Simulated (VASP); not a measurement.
BeZn3Se4: single point with PBE

Crystal: BeZn3Se4.

```
CELL_PARAMETERS angstrom
-3.33827 3.33827 3.33827
3.33827 -3.33827 3.33827
3.33827 3.33827 -3.33827
ATOMIC_POSITIONS crystal
Be 0.00000 0.00000 0.00000
Zn 0.50000 0.50000 0.00000
Zn 0.50000 0.00000 0.50000
Zn 0.00000 0.50000 0.50000
Se 0.61832 0.61832 0.61832
Se 0.38168 0.00000 0.00000
Se 0.00000 0.38168 0.00000
Se 0.00000 0.00000 0.38168
```

The cell was generated, and may not be a known phase.

```yaml
Program: VASP 6.6.1
Task: single point
Functional: PBE
Potentials_or_basis: VASP PAW PBE potentials, release 64 (Be, Zn, Se)
Cutoff: 600 eV
k_mesh: 3 × 3 × 3
Occupations: gaussian, width 0.15 eV
Spin: no spin polarisation
```

The pressure is -0.1 GPa. The largest force is 0.037 eV/Å and the band gap on the k mesh is zero (bands 31 and 32 overlap by 0.43 eV).

Forces on the atoms (eV/Å):
```
Be   0.000  0.000  0.000
Zn   0.000  0.000  0.000
Zn   0.000  0.000  0.000
Zn   0.000  0.000  0.000
Se  -0.021 -0.021 -0.021
Se  -0.021  0.021  0.021
Se   0.021 -0.021  0.021
Se   0.021  0.021 -0.021
```

Levels at points of the mesh, in eV from the Fermi level:
```tsv
k point	band 28	band 29	band 30	band 31	band 32	band 33	band 34	band 35
(0.00, 0.00, 0.00)	-2.90	-0.66	-0.53	-0.53	-0.53	1.59	1.59	6.66
```

Wall time 63 s on 1 thread of Intel(R) Xeon(R) Processor (Emerald Rapids), with other jobs on the host, peak memory 0.32 GiB.

Caveat: the k points lie up to 0.44 Å⁻¹ apart; semilocal functionals underestimate gaps, and a narrow one can read as zero.
